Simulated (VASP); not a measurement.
**BaTe: single point with PBEsol**

The system is BaTe.

```
CELL_PARAMETERS angstrom
3.92147 0.00000 0.00000
0.00000 3.92147 0.00000
0.00000 0.00000 4.43296
ATOMIC_POSITIONS crystal
Ba 0.00000 0.00000 0.00000
Te 0.50000 0.50000 0.50000
```

This cell differs from its parent crystal: strain -0.080 along x and y, +0.040 along z.

* Program: VASP 6.6.1
* Task: single point
* Functional: PBEsol
* Potentials or basis: VASP PAW PBE potentials, release 64 (Ba_sv, Te)
* Cutoff: 520 eV
* k mesh: 6 × 6 × 6
* Occupations: gaussian, width 0.05 eV
* Spin: no spin polarisation

The pressure is 2.9 GPa and the band gap on the k mesh is zero (bands 8 and 9 overlap by 0.31 eV).

Stress tensor (GPa, compression positive):
```
 5.93  0.00  0.00
 0.00  5.93  0.00
 0.00  0.00 -3.27
```

Levels at points of the mesh, in eV from the Fermi level:
| k point | band 6 | band 7 | band 8 | band 9 | band 10 | band 11 |
| --- | --- | --- | --- | --- | --- | --- |
| (0.00, 0.00, 0.00) | -1.40 | -0.33 | -0.33 | -0.25 | 0.03 | 2.73 |
| (0.50, 0.00, 0.00) | -4.30 | -2.26 | -0.82 | 0.95 | 4.00 | 4.80 |
| (0.50, 0.50, 0.00) | -2.67 | -2.67 | -0.94 | 0.66 | 1.23 | 1.73 |
| (0.00, 0.00, 0.50) | -4.28 | -1.07 | -1.07 | 0.59 | 3.73 | 4.48 |
| (0.50, 0.00, 0.50) | -2.87 | -2.38 | 0.07 | 0.23 | 2.60 | 2.63 |
| (0.50, 0.50, 0.50) | -3.86 | -3.86 | -3.79 | 4.26 | 5.00 | 5.00 |

Wall time 30 s on 1 thread of Intel(R) Xeon(R) Platinum 8488C (Sapphire Rapids), on a shared host, peak memory 0.2 GiB.

Caveat: the cell differs from its parent crystal (strain -0.080 along x and y, +0.040 along z); the stress differs along the axes, from -3 to 6 GPa; semilocal functionals underestimate gaps, and a narrow one can read as zero; the PAW data sets were made with another functional, which shifts forces and pressure a little; spin-orbit coupling is left out, which moves the levels of the heavy elements.
